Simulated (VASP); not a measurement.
Cr, 2 atoms in the cell. It takes space group Im-3m (No. 229, cubic). Conventional cell: a = 2.866 Å, b = 2.866 Å, c = 2.866 Å, α = 90.00°, β = 90.00°, γ = 90.00°. Cr (site symmetry m-3m) has 14 Cr at 2.48 to 2.87 Å within 3.3 Å. 

* Program: VASP 6.6.1
* Task: single point
* Functional: PBE
* Potentials or basis: VASP PAW PBE potentials, release 64 (Cr_pv)
* Cutoff: 500 eV
* k mesh: 18 × 18 × 18
* Occupations: fermi-dirac, width 0.05 eV
* Spin: collinear spin, antiferromagnetic start
* Starting moments: [1.5, -1.5] μB
* Dipole correction: no
* Further INCAR settings: ALGO = Normal; EDIFF = 1e-06; NBANDS = 23

Potentials or basis: VASP PAW PBE potentials, release 64 (Cr_pv).

Launch:

```sh
$ cat potpaw_PBE.64/Cr_pv/POTCAR > POTCAR
$ mpirun -np 1 vasp_std > vasp.out
```

Hardware: 1 thread of Oxide Virtual Turin-like Processor, on a shared host.

Q: How long does it take, and how much memory?

A: Run time: 3.5 min on 1 thread of Oxide Virtual Turin-like Processor (shared host), peak memory 0.23 GiB. Counts: scf iterations 16, k points 220.
